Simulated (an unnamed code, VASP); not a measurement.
## W2N3 in VASP and in the unnamed code

File INCAR:

```
PREC     = Accurate       # precision mode
ENCUT    = 520            # plane-wave cutoff, eV
EDIFF    = 1E-6           # SCF threshold, eV
ISMEAR   = 0              # smearing method
SIGMA    = 0.15           # smearing width, eV
LREAL    = False          # projectors in reciprocal space
LASPH    = True           # aspherical terms in the spheres
NELM     = 80             # most SCF steps
ALGO     = Normal         # electronic algorithm
ISIF     = 2              # what is computed and relaxed
LWAVE    = False          # write WAVECAR
LCHARG   = True           # write CHGCAR
GGA      = PE             # functional
IVDW     = 12             # dispersion correction
LELF     = True           # ELF
LVHAR    = True         
NBANDS   = 54             # bands
```

Contents of KPOINTS:

```
Automatic mesh
0
Gamma
  18 18 4
```

The input POSCAR:

```
W2N3
1.0
    3.1262719401      0.0000000000      0.0000000000
   -1.5631359700      2.7074309192      0.0000000000
    0.0000000000      0.0000000000     16.5289312668
W N
4 6
Direct
    0.6666666667      0.3333333333      0.1546446963
    0.3333333333      0.6666666667      0.8453553037
    0.3333333333      0.6666666667      0.6546446963
    0.6666666667      0.3333333333      0.3453553037
    0.6666666667      0.3333333333      0.9182231591
    0.3333333333      0.6666666667      0.0817768409
    0.3333333333      0.6666666667      0.4182231591
    0.6666666667      0.3333333333      0.5817768409
    0.6666666667      0.3333333333      0.7500000000
    0.3333333333      0.6666666667      0.2500000000
```

Input for the unnamed code:

```yaml
crystal:
  lattice:
    - [3.1262719401, 0.0, 0.0]
    - [-1.56313597, 2.7074309192, 0.0]
    - [0.0, 0.0, 16.5289312668]
  atoms:
    - { symbol: W, position: [0.6666666667, 0.3333333333, 0.1546446963] }
    - { symbol: W, position: [0.3333333333, 0.6666666667, 0.8453553037] }
    - { symbol: W, position: [0.3333333333, 0.6666666667, 0.6546446963] }
    - { symbol: W, position: [0.6666666667, 0.3333333333, 0.3453553037] }
    - { symbol: "N", position: [0.6666666667, 0.3333333333, 0.9182231591] }
    - { symbol: "N", position: [0.3333333333, 0.6666666667, 0.0817768409] }
    - { symbol: "N", position: [0.3333333333, 0.6666666667, 0.4182231591] }
    - { symbol: "N", position: [0.6666666667, 0.3333333333, 0.5817768409] }
    - { symbol: "N", position: [0.6666666667, 0.3333333333, 0.75] }
    - { symbol: "N", position: [0.3333333333, 0.6666666667, 0.25] }
basis:
  ecutwfc: 420
kpoints:
  mp_grid: { grid: [18, 18, 4] }
hamiltonian:
  xc: pbe
  dispersion: d3bj
scf:
  occupations: { method: gaussian, width: 0.15 }
output:
  forces: true
  stress: true
  eigenvalues: true
  write_density: true
  write_potential: true
  elf: true
  volumetric_format: npy
```

Change from the starting cell: strain +0.080 along x and y, +0.080 along z, atoms carried along.

Alike in both runs: task single point; functional PBE; dispersion D3(BJ); k mesh 18 × 18 × 4; occupations gaussian, width 0.15 eV; no spin polarisation.

|  | VASP | unnamed code |
| --- | --- | --- |
| version | VASP 6.6.1 | unnamed code |
| potentials or method | VASP PAW PBE potentials, release 64 (W_sv, N) | scalar-relativistic, plane waves, PAW |
| plane-wave cutoff (eV) | 520 | 420 |
| valence electrons in the cell | 86 | 86 |

```csv
,VASP,unnamed code,unnamed code less VASP
gap on the k mesh at the Fermi level (eV),none,none,-
pressure (GPa),-43.8,-44.3,-0.50
"traceless stress, the component that is largest in VASP (GPa)",4.33,4.30,-0.028
rms of the force components (eV/Å),1.231,1.256,+0.0253
```

Atom by atom the forces differ by 0.026 eV/Å (rms over components). A gap of «none» marks a metal or a gap that the smearing closes. Both programs put the cell under strong tension, so it lies far from rest at this level.

Spin-orbit coupling is off throughout. Noted on VASP's run: the cell as given lies far from equilibrium.

How long it took:

|  | VASP | unnamed code |
| --- | --- | --- |
| wall time | not given | 81 s |
| run on | 1 core | 2 threads |
| processor | Intel Xeon Platinum 8259CL (Skylake/Cascade Lake) | Intel Xeon at 2.5 GHz (Skylake/Cascade Lake) |
| launch command | `mpirun -np 1 vasp_std > vasp.out` | `dft run input.yaml --threads 2 --pin off --max-ram 5120MiB --backend cpu --events-out ev --progress --plain --runs-dir out` |

Each time is that of a single run on a shared host, so it is rough. A time includes anything else that the run computed. The unnamed code was a development build.
